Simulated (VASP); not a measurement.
Wanted: the native input for a VASP 6.6.1 run.

```yaml
Task: single point
Functional: LDA
Potentials_or_basis: VASP PAW LDA potentials, release 64 (Mo_sv, S)
Cutoff: 500 eV
k_mesh: 6 × 6 × 2
Occupations: gaussian, width 0.01 eV
Spin: no spin polarisation
Dipole_correction: no
Further_INCAR_settings: ALGO = Normal; EDIFF = 1e-06; NBANDS = 35
```

The structure of MoS2 lies in POSCAR:

```
MoS2
1.0
    3.0710817415      0.0000000000      0.0000000000
   -1.5355408707      2.6596348052      0.0000000000
    0.0000000000      0.0000000000     11.3780576356
Mo S
2 4
Direct
    0.3333333333      0.6666666667      0.2500000000
    0.6666666667      0.3333333333      0.7500000000
    0.3333333333      0.6666666667      0.6128803990
    0.6666666667      0.3333333333      0.1128803990
    0.3333333333      0.6666666667      0.8871196010
    0.6666666667      0.3333333333      0.3871196010
```

The input as run:

INCAR

```
PREC = Accurate
ENCUT = 500
EDIFF = 1E-6
ISMEAR = 0
SIGMA = 0.01
LREAL = F
LASPH = T
NELM = 120
ALGO = Normal
ISIF = 2
LWAVE = F
LCHARG = F
NBANDS = 35
GGA_COMPAT = F
```

KPOINTS

```
regular mesh
0
Gamma
  6 6 2
```

Potentials or basis: VASP PAW LDA potentials, release 64 (Mo_sv, S).

The run is started by

```bash
$ cat potpaw_LDA.64/Mo_sv/POTCAR potpaw_LDA.64/S/POTCAR > POTCAR
$ mpirun -np 1 vasp_std > vasp.out
```

It gave:

```
Pressure               : 7.1 GPa
Largest force          : 0.012 eV/Å
Band gap on the k mesh : 0.33 eV (least direct gap 1.76 eV)
```

Caveat: the cell stands under pressure.

Run time: 24 s on 1 thread of Intel(R) Xeon(R) Processor (Emerald Rapids), on a shared host, peak memory 0.19 GiB.
